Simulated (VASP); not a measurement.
Write the native input for VASP 6.6.1 that does the following.

| Quantity | Value |
| --- | --- |
| Task | single point |
| Functional | PBE |
| Potentials or basis | VASP PAW PBE potentials, release 64 (Al) |
| Cutoff | 400 eV |
| k mesh | 15 × 15 × 1 |
| Occupations | methfessel-paxton, width 0.1 eV |
| Spin | no spin polarisation |
| Dipole correction | yes |
| Further INCAR settings | ALGO = Normal; EDIFF = 1e-06; NBANDS = 14; NELMDL = -8 |

The structure of Al lies in POSCAR:

```
Al
1.0
    3.0028735933      0.0000000291      0.0000000000
   -1.5014368219      2.6005648016      0.0000000000
    0.0000000000      0.0000000000     28.7269675229
Al
4
Direct
    0.0000000000      0.0000000000      0.5470966364
    0.6666666667      0.3333333333      0.6255574529
    0.3333333333      0.6666666667      0.7032523062
    0.0000000000      0.0000000000      0.7816166241
```

One way to write it, as run:

INCAR

```
SYSTEM = Al
PREC     = Accurate       ! precision mode
ENCUT    = 400            ! plane-wave cutoff, eV
EDIFF    = 1E-6           ! SCF threshold, eV
ISMEAR   = 1              ! smearing method
SIGMA    = 0.1            ! smearing width, eV
LREAL    = .FALSE.        ! projectors in reciprocal space
LASPH    = .TRUE.         ! aspherical terms in the spheres
NELM     = 120            ! most SCF steps
ALGO     = Normal         ! electronic algorithm
ISIF     = 2              ! what is computed and relaxed
LWAVE    = .FALSE.        ! write WAVECAR
LCHARG   = .FALSE.        ! write CHGCAR
LDIPOL   = .TRUE.       
IDIPOL   = 3            
DIPOL    = 0.5 0.5 0.664
GGA      = PE             ! functional
NBANDS   = 14             ! bands
GGA_COMPAT= .FALSE.      
NELMDL   = -8
```

KPOINTS

```
Automatic mesh
0
G
  15 15 1
  0 0 0
```

Potentials or basis: VASP PAW PBE potentials, release 64 (Al).

Launch:

```bash
$ cat potpaw_PBE.64/Al/POTCAR > POTCAR
$ mpirun -np 1 vasp_std > vasp.out
```

It gave:

```json
{
 "Largest force": "0.011 eV/Å",
 "Band gap on the k mesh": "zero (bands 6 and 7 overlap by 2.08 eV)"
}
```

Wall time 2.5 min on 1 thread of Intel Xeon 8481C (shared host), peak memory 0.27 GiB.
